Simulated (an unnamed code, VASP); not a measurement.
# Te5As in VASP and in the unnamed code

```
Te As
1.0
     3.91637    2.26112    3.67183
    -3.91637    2.26112    3.67183
     0.00000   -4.52223    3.67183
Te As
5 1
Direct
  0.15214 0.15214 0.15214
  0.84786 0.84786 0.84786
  0.00000 0.50000 0.50000
  0.50000 0.00000 0.50000
  0.50000 0.50000 0.00000
  0.50000 0.50000 0.50000
```

Alike in both runs: functional PBE; k mesh 3 × 3 × 3; occupations gaussian, width 0.1 eV; no spin polarisation.

The unnamed code relaxed the structure, and its values are those at the end. VASP's run is a single point on that final structure, the one shown.

|  | VASP | unnamed code |
| --- | --- | --- |
| version | VASP 6.6.1 | unnamed code |
| potentials or method | VASP PAW PBE potentials, release 64 (Te, As) | scalar-relativistic, plane waves, PAW |
| plane-wave cutoff (eV) | 520 | 420 |
| valence electrons in the cell | 35 | 95 |

VASP gave:

- gap on the k mesh at the Fermi level (eV): none
- pressure (GPa): 0.1
- rms of the force components (eV/Å): 0.002

**Question.** Which values does the unnamed code return?

**Answer.** gap on the k mesh at the Fermi level (eV): none; pressure (GPa): 0.1; rms of the force components (eV/Å): 0.003.

A gap of «none» marks a metal or a gap that the smearing closes. The functional is the same, so the differences come from potentials, cutoffs and numerics. VASP's potentials hold 35 valence electrons a cell and the unnamed code's 95, so a difference there can come from the potentials and not from the codes.

The k mesh is coarse, so the values compare programs but aren't converged. Neither program's run includes spin-orbit coupling.

How long it took:

- unnamed code: 70 s of wall time on 1 thread of an Arm Neoverse V1, started by `dft run input.yaml --threads 1 --pin off --max-ram 2560MiB --backend cpu --events-out ev --progress --plain --runs-dir out`.

Each time is that of a single run on a host shared with other jobs, which can slow it. The unnamed code's time covers its whole relaxation, of 12 steps. The unnamed code was a development build.
